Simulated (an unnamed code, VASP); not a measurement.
## Two plane-wave programs on SrTe

Contents of INCAR:

```
PREC = Accurate
ENCUT = 500
EDIFF = 1E-6
ISMEAR = 0
SIGMA = 0.02
LREAL = False
LASPH = True
NELM = 120
ALGO = Normal
ISIF = 2
LWAVE = False
LCHARG = True
GGA = PE
LELF = True
LVHAR = True
NBANDS = 15
GGA_COMPAT = False
```

The input KPOINTS:

```
regular mesh
0
Gamma
  6 6 6
```

POSCAR

```
SrTe
1.0
    0.0000000000      3.4928813600      3.4928813600
    3.4928813600      0.0000000000      3.4928813600
    3.4928813600      3.4928813600      0.0000000000
Sr Te
1 1
Direct
    0.0000000000      0.0000000000      0.0000000000
    0.7500000000      0.7500000000      0.7500000000
```

Input for the unnamed code:

```yaml
crystal:
  lattice:
    - [0.0, 3.49288136, 3.49288136]
    - [3.49288136, 0.0, 3.49288136]
    - [3.49288136, 3.49288136, 0.0]
  atoms:
    - { symbol: Sr, position: [0.0, 0.0, 0.0] }
    - { symbol: Te, position: [0.75, 0.75, 0.75] }
basis:
  ecutwfc: 420
kpoints:
  mp_grid: { grid: [6, 6, 6] }
hamiltonian:
  xc: pbe
scf:
  occupations: { method: gaussian, width: 0.02 }
output:
  forces: true
  stress: true
  eigenvalues: true
```

Alike in both runs: task single point; functional PBE; k mesh 6 × 6 × 6; occupations gaussian, width 0.02 eV; no spin polarisation.

|  | VASP | unnamed code |
| --- | --- | --- |
| version | VASP 6.6.1 | unnamed code |
| potentials or method | VASP PAW PBE potentials, release 64 (Sr_sv, Te), cutoff 500 eV | scalar-relativistic, plane waves, PAW |
| valence electrons in the cell | 16 | 26 |

The unnamed code gave:

* gap on the k mesh at the Fermi level (eV): 3.01
* least direct gap on the mesh (eV): 3.01
* pressure (GPa): 6.4

Question: Which values does VASP return?

Answer: gap on the k mesh at the Fermi level (eV): 3.00; least direct gap on the mesh (eV): 3.00; pressure (GPa): 6.5.

VASP's potentials hold 16 valence electrons a cell and the unnamed code's 26, so a difference there can come from the potentials and not from the codes.

Spin-orbit coupling is off throughout.

Time and hardware:

|  | unnamed code | VASP |
| --- | --- | --- |
| wall time | 3.1 s | not given |
| run on | 1 thread | 1 core |
| processor | not recorded | Intel Xeon 8259CL |
| launch command | `dft run input.yaml --threads 1 --pin off --max-ram 1331MiB --backend cpu --events-out ev --progress --plain --runs-dir out` | `mpirun -np 1 vasp_std > vasp.out` |

Each time is that of a single run on a shared host, so it is rough. A time includes anything else that the run computed. The unnamed code was a development build.
